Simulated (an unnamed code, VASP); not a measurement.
**Two plane-wave programs on V**

File INCAR:

```
SYSTEM = V
ALGO = Normal
EDIFF = 1E-6
ENCUT = 520
GGA = CA
ISIF = 2
ISMEAR = 0
LASPH = .TRUE.
LCHARG = .TRUE.
LELF = .TRUE.
LREAL = .FALSE.
LVHAR = .TRUE.
LWAVE = .FALSE.
NBANDS = 12
NELM = 100
PREC = Accurate
SIGMA = 0.3
```

File KPOINTS:

```
k-points
0
G
  15 15 15
  0 0 0
```

Contents of POSCAR:

```
V
1.0
   -1.4636513664      1.4636513664      1.4636513664
    1.4636513664     -1.4636513664      1.4636513664
    1.4636513664      1.4636513664     -1.4636513664
V
1
Direct
    0.0000000000      0.0000000000      0.0000000000
```

Input for the unnamed code:

```yaml
crystal:
  lattice:
    - [-1.4636513664, 1.4636513664, 1.4636513664]
    - [1.4636513664, -1.4636513664, 1.4636513664]
    - [1.4636513664, 1.4636513664, -1.4636513664]
  atoms:
    - { symbol: V, position: [0.0, 0.0, 0.0] }
hamiltonian:
  xc: lda
  pseudopotentials:
    kind: paw
    paw:
      V: "pseudopotentials/V.paw"
basis:
  ecutwfc: 420
  fft_grid_basis: typed
kpoints:
  mp_grid: { grid: [15, 15, 15], shift: [0, 0, 0] }
magnetization:
  spin_polarized: false
scf:
  occupations: { method: gaussian, width: 0.3 }
  lower_state_search: "off"
output:
  stress: true
```

Alike in both runs: task single point; functional LDA; k mesh 15 × 15 × 15; occupations gaussian, width 0.3 eV; no spin polarisation.

|  | VASP | unnamed code |
| --- | --- | --- |
| version | VASP 6.6.1 | unnamed code |
| potentials or method | VASP PAW LDA potentials, release 64 (V_sv), cutoff 520 eV | plane waves (420 eV) with PAW, scalar-relativistic |
| valence electrons in the cell | 13 | 13 |

The unnamed code gave:

- pressure (GPa): 0.1

What did VASP give for the same quantities?

Pressure (GPa): 0.6.

LDA's correlation is that of Perdew and Zunger in VASP and of Perdew and Wang (1992) in the unnamed code.

Time and hardware:

|  | unnamed code | VASP |
| --- | --- | --- |
| wall time | 0.57 s | not given |
| run on | 2 threads | 1 core |
| processor | Arm Neoverse V2 | Intel Xeon 6975P-C |
| launch command | `dft run input.yaml --threads 2 --pin off --max-ram 5120MiB --backend cpu --events-out ev --progress --plain --runs-dir out` | `mpirun -np 1 vasp_std > vasp.out` |

Each run was timed once on a host shared with other jobs, which can slow it. A run may also have computed things that aren't shown. The unnamed code was a development build.
